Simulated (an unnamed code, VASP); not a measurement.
# Two plane-wave programs on Au

```
CELL_PARAMETERS angstrom
0.00000 2.02383 2.02383
2.02383 0.00000 2.02383
2.02383 2.02383 0.00000
ATOMIC_POSITIONS crystal
Au 0.00000 0.00000 0.00000
```

Alike in both runs: functional LDA; k mesh 14 × 14 × 14; occupations gaussian, width 0.1 eV; no spin polarisation.

The unnamed code relaxed the structure, and its values are those at the end. VASP's run is a single point on that final structure, the one shown.

|  | VASP | unnamed code |
| --- | --- | --- |
| version | VASP 6.6.1 | unnamed code |
| potentials or method | VASP PAW LDA potentials, release 64 (Au), cutoff 520 eV | scalar-relativistic, plane waves, PAW |
| valence electrons in the cell | 11 | 19 |

|  | VASP | unnamed code | unnamed code less VASP |
| --- | --- | --- | --- |
| gap on the k mesh at the Fermi level (eV) | none | none | - |
| pressure (GPa) | 0.5 | 0.0 | -0.50 |

LDA's correlation is that of Perdew and Zunger in VASP and of Perdew and Wang (1992) in the unnamed code. A gap of «none» marks a metal or a gap that the smearing closes. VASP's potentials hold 11 valence electrons a cell and the unnamed code's 19, so a difference there can come from the potentials and not from the codes.

Spin-orbit coupling is off throughout.

Time and hardware:

|  | unnamed code | VASP |
| --- | --- | --- |
| wall time | 2.4 s | not given |
| run on | 4 threads | 1 core |
| processor | Arm Neoverse V1 | Intel Xeon 8259CL |
| launch command | `dft run input.yaml --threads 4 --pin off --max-ram 10240MiB --backend cpu --events-out ev --progress --plain --runs-dir out` | `mpirun -np 1 vasp_std > vasp.out` |

Each time is that of a single run on a host shared with other jobs, which can slow it. The unnamed code's time covers its whole relaxation, of 5 steps. The unnamed code was a development build. These times show the scale of the cost.
